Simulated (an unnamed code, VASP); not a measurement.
One calculation of Rb2H3, two programs

```
Rb H
1.0
     4.17516    0.00000    0.00000
    -2.08758    3.61579    0.00000
     0.00000    0.00000    6.49586
Rb H
2 3
Cartesian
  0.0000 2.4105 1.5915
  2.0876 1.2053 4.9044
  0.0000 0.0000 0.0000
  0.0000 2.4105 4.1898
  2.0876 1.2053 2.3060
```

Alike in both runs: task relaxation of cell and atoms; functional PBE; k mesh 6 × 6 × 4; occupations gaussian, width 0.1 eV; no spin polarisation.

|  | VASP | unnamed code |
| --- | --- | --- |
| version | VASP 6.6.1 | unnamed code |
| potentials or method | VASP PAW PBE potentials, release 64 (Rb_sv, H), cutoff 600 eV | scalar-relativistic, plane waves, PAW |
| valence electrons in the cell | 21 | 21 |

```csv
,VASP,unnamed code,unnamed code less VASP
"gap on the k mesh at the Fermi level, each at its own relaxed structure (eV)",none,none,-
relaxed volume (Å³/atom),25.16,24.91,-0.253
relaxed length of the cell vector where the two differ most in proportion (Å),6.039,5.994,-0.0448
```

A gap of «none» marks a metal or a gap that the smearing closes.

Noted on VASP's run: the volume moved by over 15 %.

Time and hardware:

- unnamed code: 37 s of wall time on 1 thread of an Arm Neoverse V1, started by `dft run input.yaml --threads 1 --pin off --max-ram 2560MiB --backend cpu --events-out ev --progress --plain --runs-dir out`.

Each run was timed once on a shared host, so it is rough. The unnamed code's time covers its whole relaxation, of 11 steps. The unnamed code was a development build.
